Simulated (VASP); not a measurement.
Cd: electric field gradients with PBE

Cd:

```
CELL_PARAMETERS angstrom
0.00000 2.20399 2.20399
2.20399 0.00000 2.20399
2.20399 2.20399 0.00000
ATOMIC_POSITIONS crystal
Cd 0.00000 0.00000 0.00000
```

This isn't the form of Cd at room conditions, which is hcp.

* Program: VASP 6.6.1
* Task: electric field gradients
* Functional: PBE
* Potentials or basis: VASP PAW PBE potentials, release 64 (Cd)
* Cutoff: 520 eV
* k mesh: 14 × 14 × 14
* Occupations: fermi-dirac, width 0.03 eV
* Spin: no spin polarisation
* Dipole correction: no
* Further INCAR settings: ALGO = Normal; EDIFF = 1e-08; NBANDS = 12

```yaml
Pressure: 3.6 GPa
Band_gap_on_the_k_mesh: zero (bands 6 and 7 overlap by 2.69 eV)
Largest_electric_field_gradient_by_atom: under 0.05 V/Å² on every atom
```

Levels at points of the mesh, in eV from the Fermi level:
```csv
k point,band 2,band 3,band 4,band 5,band 6,band 7,band 8,band 9,band 10,band 11
"(0.00, 0.00, 0.00)",-9.19,-9.19,-8.93,-8.72,-8.72,13.96,15.14,15.14,15.14,18.55
"(0.50, 0.00, 0.00)",-9.19,-9.19,-8.33,-8.33,-2.40,-1.29,12.72,12.72,13.06,16.59
"(0.50, 0.50, 0.00)",-9.79,-8.36,-8.23,-8.23,-0.86,1.46,6.86,6.86,11.18,11.27
```

Run time: 33 s on 1 thread of AMD EPYC 7R13, on a shared host, peak memory 0.12 GiB.

Caveat: the cell stands under pressure.
